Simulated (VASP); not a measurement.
A run of VASP 6.6.1 is set up as follows.

Contents of INCAR:

```
PREC     = Accurate       # precision mode
ENCUT    = 520            # plane-wave cutoff, eV
EDIFF    = 1E-6           # SCF threshold, eV
ISMEAR   = 0              # smearing method
SIGMA    = 0.005          # smearing width, eV
LREAL    = F              # projectors in reciprocal space
LASPH    = T              # aspherical terms in the spheres
NELM     = 60             # most SCF steps
ALGO     = Normal         # electronic algorithm
ISIF     = 2              # what is computed and relaxed
LWAVE    = F              # write WAVECAR
LCHARG   = T              # write CHGCAR
GGA      = PE             # functional
IVDW     = 12             # dispersion correction
LELF     = T              # ELF
LVHAR    = T            
NBANDS   = 11             # bands
ISYM     = 0
```

File KPOINTS:

```
Automatic mesh
0
Gamma
  1 1 1
```

Contents of POSCAR:

```
H2Se
1.0
   14.0000000000      0.0000000000      0.0000000000
    0.0000000000     14.5000000000      0.0000000000
    0.0000000000      0.0000000000     15.0000000000
Se H
1 2
Direct
    0.4984535697      0.5364515575      0.5003010908
    0.4252744371      0.4630008587      0.4991769381
    0.5748504366      0.4661132450      0.5008306899
```

Potentials or basis: VASP PAW PBE potentials, release 64 (Se, H).

Launch:

```sh
$ cat potpaw_PBE.64/Se/POTCAR potpaw_PBE.64/H/POTCAR > POTCAR
$ mpirun -np 1 vasp_gam > vasp.out
```

(1) Predict the dispersion energy per atom.

(2) What does it give for the gap between the frontier levels?

Answers

(1) -0.008 eV.

(2) 4.81 eV.

The PBE+D3(BJ) single point behind this (3 atoms in its input) needed 2.1 min of wall time on one MPI rank of Intel Xeon 6975P-C (Granite Rapids). The host was shared, so the time is rough.
